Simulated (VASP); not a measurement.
# Nd2AlSe3 (P-3m1) in VASP: further runs

Nd2AlSe3 is run at these levels: PBE; tasks: single point, relaxation of cell and atoms.

Everything below comes from runs of VASP 6.6.1. Logs are shortened: lines on timing, memory, paths and dates and some standing lists are left out, and cuts for length are marked.

**1. The cell of the first run**

The structure is trigonal, space group P-3m1 (No. 164). Conventional cell: a = 5.261 Å, b = 5.261 Å, c = 5.970 Å, α = 90.00°, β = 90.00°, γ = 120.00°. Within 4.0 Å of Nd (site symmetry 3m) lie 8 Se at 2.97 to 3.28 Å and 3 Al at 3.50 Å and 3 Nd at 3.92 Å. Within 3.9 Å of Al (site symmetry -3m) lie 8 Se at 2.99 to 3.29 Å and 6 Nd at 3.50 Å. Se (site symmetry 3m) has 5 Nd at 2.97 to 3.08 Å and 3 Al at 3.29 Å and 6 Se at 3.50 to 3.94 Å within 4.0 Å. Within 3.9 Å of Se (site symmetry -3m) lie 2 Al at 2.99 Å and 6 Nd at 3.28 Å and 6 Se at 3.50 Å.

**2. Single point, PBE**

The input, INCAR:

```
PREC = Accurate
ENCUT = 500
EDIFF = 1E-6
ISMEAR = 0
SIGMA = 0.1
LREAL = False
LASPH = True
NELM = 200
ALGO = Normal
ISIF = 2
LWAVE = False
LCHARG = False
GGA = PE
NBANDS = 30
GGA_COMPAT = False
LMAXMIX = 6
```

The input, KPOINTS:

```
regular mesh
0
Gamma
  12 12 6
```

The input, POSCAR:

```
Nd2AlSe3
1.0
    5.2610832780      0.0000000000      0.0000000000
   -2.6305416390      4.5562317702      0.0000000000
    0.0000000000      0.0000000000      5.9701515916
Nd Al Se
2 1 3
Direct
    0.3333333333      0.6666666667      0.2923761717
    0.6666666667      0.3333333333      0.7076238283
    0.0000000000      0.0000000000      0.0000000000
    0.3333333333      0.6666666667      0.7901434457
    0.6666666667      0.3333333333      0.2098565543
    0.0000000000      0.0000000000      0.5000000000
```

Potentials or basis: VASP PAW PBE potentials, release 64 (Nd_3, Al, Se), 4f in core.

The run is started by

```bash
cat potpaw_PBE.64/Nd_3/POTCAR potpaw_PBE.64/Al/POTCAR potpaw_PBE.64/Se/POTCAR > POTCAR
mpirun -np 1 vasp_std > vasp.out
```

OUTCAR:

```text
PREC = Accurate
   ENCUT = 500
   EDIFF = 1E-6
   ISMEAR = 0
   LREAL = False
   LASPH = True
   NELM = 200
   ISIF = 2
   GGA = PE

 ion  position               nearest neighbor table
   1  0.333  0.667  0.292-   4 2.97   4 3.00   5 3.08   5 3.08   5 3.08   6 3.28   6 3.28   6 3.28
                             3 3.50   3 3.50   3 3.50
   2  0.667  0.333  0.708-   5 2.97   5 3.00   4 3.08   4 3.08   4 3.08   6 3.28   6 3.28   6 3.28
                             3 3.50   3 3.50   3 3.50
   3  0.000  0.000  0.000-   6 2.99   6 2.99   1 3.50   2 3.50   2 3.50   1 3.50   2 3.50   1 3.50

   4  0.333  0.667  0.790-   1 2.97   1 3.00   2 3.08   2 3.08   2 3.08
   5  0.667  0.333  0.210-   2 2.97   2 3.00   1 3.08   1 3.08   1 3.08
   6  0.000  0.000  0.500-   3 2.99   3 2.99   1 3.28   2 3.28   2 3.28   1 3.28   2 3.28   1 3.28

  LATTYP: Found a hexagonal cell.
 ALAT       =     5.2610832780
 C/A-ratio  =     1.1347761052

  Lattice vectors:

 A1 = (   5.2610832780,   0.0000000000,   0.0000000000)
 A2 = (  -2.6305416390,   4.5562317702,   0.0000000000)
 A3 = (   0.0000000000,   0.0000000000,   5.9701515916)

Analysis of symmetry for initial positions (statically):
=====================================================================
 Subroutine PRICEL returns:
 Original cell was already a primitive cell.

 Routine SETGRP: Setting up the symmetry group for a
 hexagonal supercell.

 Subroutine GETGRP returns: Found 12 space group operations
 (whereof 12 operations were pure point group operations)
 out of a pool of 24 trial point group operations.

The static configuration has the point symmetry D_3d.

Analysis of symmetry for dynamics (positions and initial velocities):
=====================================================================
 Subroutine PRICEL returns:
 Original cell was already a primitive cell.

 Routine SETGRP: Setting up the symmetry group for a
 hexagonal supercell.

 Subroutine GETGRP returns: Found 12 space group operations
 (whereof 12 operations were pure point group operations)
 out of a pool of 24 trial point group operations.

The dynamic configuration has the point symmetry D_3d.

 Subroutine INISYM returns: Found 12 space group operations
 (whereof 12 operations are pure point group operations),
 and found     1 'primitive' translations

----------------------------------------------------------------------------------------

[... 102 lines left out ...]
   EDIFFG = 0.1E-04   stopping-criterion for IOM
   NSW    =      0    number of steps for IOM
   IBRION =     -1    ionic relax: 0-MD 1-quasi-New 2-CG
   NFREE  =      0    steps in history (QN), initial steepest desc. (CG)
   ISIF   =      2    stress and relaxation
   ISYM   =      2    0-nonsym 1-usesym 2-fastsym
   POTIM  = 0.5000    time-step for ionic-motion
   TEBEG  =    0.0;   TEEND  =   0.0 temperature during run
   PSTRESS=    0.0 pullay stress
   NELECT =      43.0000    total number of electrons
   NUPDOWN=      -1.0000    fix difference up-down
   EMIN   =  10.00;   EMAX   =-10.00  energy-range for DOS
   EFERMI =   0.00;   METHOD = LEGACY
   ISMEAR =     0;   SIGMA  =   0.10  broadening in eV -4-tet -1-fermi 0-gaus
   EFERMI_NEDOS =   21; number of points for ismear=-14 and -15
   IALGO  =     38    algorithm
   IMIX   =      4    mixing-type and parameters
     AMIX     =   0.40;   BMIX     =  1.00
     AMIX_MAG =   1.60;   BMIX_MAG =  1.00
  volume/ion in A,a.u.               =      23.85       160.96
  Fermi-wavevector in a.u.,A,eV,Ry     =   1.096501  2.072086 16.358469  1.202314
  Thomas-Fermi vector in A             =   2.232844
   LORBIT       =      0    0 simple, 1 ext, 2 COOP (PROOUT), +10 PAW based schemes
   GGA     = PE    functional components
   LHFCALC =     F    Hartree Fock is set to
   AEXX    =    0.0000 exact exchange contribution
   IVDW    =     0    specifies the selected vdW correction
   LEPSILON=     F    determine dielectric tensor
   LRPA    =     F    only Hartree local field effects (RPA)
 non-spin polarized calculation
 Gauss-broadening in eV      SIGMA  =   0.10
  energy-cutoff  :      500.00
  volume of cell :      143.11
 maximum number of plane-waves:      3665
 NGX is ok and might be reduce to    40
   NGX = 19   NGY = 19   NGZ = 21

 number of electron      42.9999999 magnetization

 Free energy of the ion-electron system (eV)
  ---------------------------------------------------
  ext. energy  EPLUGINS =         0.00000000
  ---------------------------------------------------
  free energy    TOTEN  =       -31.15673323 eV

  energy without entropy =      -31.14477769  energy(sigma->0) =      -31.15075546

 E-fermi :   5.5101     XC(G=0): -10.1706

 val. band max:        5.4873830441   @ k =   0.5000   0.0000   0.3333
 cond. band min:       5.5124974665   @ k =   0.2500   0.0833   0.1667
 fundamental gap:      0.0251144223
 Fermi energy:         5.5100795723

 k-point     1 :       0.0000    0.0000    0.0000
  band No.  band energies     occupation
      1     -33.1248      2.00000
      2     -33.0918      2.00000
      3     -14.4367      2.00000
      4     -14.3091      2.00000
      5     -14.3091      2.00000
      6     -14.2000      2.00000
[... 781 lines left out ...]
     29       8.8364      0.00000
     30       9.3376      0.00000

 [... further k-points ...]

------------------------ aborting loop because EDIFF is reached ----------------------------------------

  FORCE on cell =-STRESS in cart. coord.  units (eV):
  Direction    XX          YY          ZZ          XY          YZ          ZX
  --------------------------------------------------------------------------------------
  -------------------------------------------------------------------------------------
  Total        0.2302114      0.2302114      0.2113854      0.0000000      0.0000000      0.0000000
  in kB        2.5773367      2.5773367      2.3665689      0.0000000      0.0000000      0.0000000
  external PRESSURE =       2.5070808 kB  Pullay stress =       0.0000000 kB

 VOLUME and BASIS-vectors are now :
 -----------------------------------------------------------------------------
  energy-cutoff  :      500.00
  volume of cell :      143.11
      direct lattice vectors                 reciprocal lattice vectors
     5.261083278  0.000000000  0.000000000     0.190074923  0.109739808  0.000000000
    -2.630541639  4.556231770  0.000000000     0.000000000  0.219479616  0.000000000
     0.000000000  0.000000000  5.970151592     0.000000000  0.000000000  0.167499934

 POSITION                                       TOTAL-FORCE (eV/Angst)
 -----------------------------------------------------------------------------------
     -0.00000      3.03749      1.74553         0.000000     -0.000000     -0.020450
      2.63054      1.51874      4.22462        -0.000000      0.000000      0.020450
      0.00000      0.00000      0.00000        -0.000000      0.000000      0.000000
     -0.00000      3.03749      4.71728         0.000000      0.000000      0.020591
      2.63054      1.51874      1.25288        -0.000000      0.000000     -0.020591
      0.00000      0.00000      2.98508        -0.000000      0.000000      0.000000
 -----------------------------------------------------------------------------------
    total drift:                                0.000000     -0.000000      0.000000

  FREE ENERGIE OF THE ION-ELECTRON SYSTEM (eV)
  ---------------------------------------------------
  free  energy   TOTEN  =       -31.1567332314 eV

  energy  without entropy=      -31.1447776913  energy(sigma->0) =      -31.15075546
```

OSZICAR:

```text
N       E                     dE             d eps       ncg     rms          rms(c)
DAV:   1     0.288103468548E+03    0.28810E+03   -0.18322E+04  6016   0.122E+03
DAV:   2    -0.900684503359E+01   -0.29711E+03   -0.28799E+03  7062   0.288E+02
DAV:   3    -0.306194303366E+02   -0.21613E+02   -0.21342E+02  9022   0.670E+01
DAV:   4    -0.316975761550E+02   -0.10781E+01   -0.10742E+01  9074   0.128E+01
DAV:   5    -0.317272493965E+02   -0.29673E-01   -0.29669E-01  8362   0.185E+00    0.861E+00
DAV:   6    -0.312322616272E+02    0.49499E+00   -0.11255E+00  7110   0.431E+00    0.502E+00
DAV:   7    -0.311647223669E+02    0.67539E-01   -0.47534E-01  7962   0.321E+00    0.126E+00
DAV:   8    -0.311568591502E+02    0.78632E-02   -0.77883E-02  8130   0.104E+00    0.213E-01
DAV:   9    -0.311565783506E+02    0.28080E-03   -0.64493E-03  8282   0.315E-01    0.121E-01
DAV:  10    -0.311567184816E+02   -0.14013E-03   -0.82855E-04  8086   0.138E-01    0.387E-02
DAV:  11    -0.311567305591E+02   -0.12078E-04   -0.76843E-05  8956   0.377E-02    0.151E-02
DAV:  12    -0.311567330242E+02   -0.24650E-05   -0.73948E-06  6964   0.148E-02    0.564E-03
DAV:  13    -0.311567332314E+02   -0.20721E-06   -0.85730E-07  4780   0.583E-03
   1 F= -.31156733E+02 E0= -.31150755E+02  d E =-.119555E-01
```

Wall time 3.3 min (1 thread of Intel Xeon 6975P-C (Granite Rapids), shared host); peak memory 0.51 GiB.

Results:

```
Free energy            : -31.1567 eV
Pressure               : 0.3 GPa
Largest force          : 0.021 eV/Å
Band gap on the k mesh : zero (an odd number of electrons rules out a gap without spin polarisation)
```

Forces on the atoms (eV/Å):
```
Nd   0.000  0.000 -0.020
Nd   0.000  0.000  0.020
Al   0.000  0.000  0.000
Se   0.000  0.000  0.021
Se   0.000  0.000 -0.021
Se   0.000  0.000  0.000
```

Levels at points of the mesh, in eV from the Fermi level:
```csv
k point,band 18,band 19,band 20,band 21,band 22,band 23,band 24,band 25
"(0.00, 0.00, 0.00)",-2.23,-2.17,-1.76,-1.76,-0.45,-0.45,0.53,0.53
"(0.50, 0.00, 0.00)",-3.02,-2.74,-2.22,-1.08,-0.65,1.39,1.61,1.92
"(0.00, 0.00, 0.50)",-3.84,-2.07,-2.07,0.13,0.88,0.98,0.98,1.50
"(0.50, 0.00, 0.50)",-2.91,-2.08,-1.90,-0.45,0.09,0.35,1.03,1.68
```

Caveat: spin-orbit coupling is left out, which moves the levels of the heavy elements; the 4f electrons are frozen in the core, so they carry no moment and show no levels; the run has no spin polarisation.

(Continued in part 2 of 2.)

The gap in the log of VASP goes by the Fermi energy; the results here count the filled bands.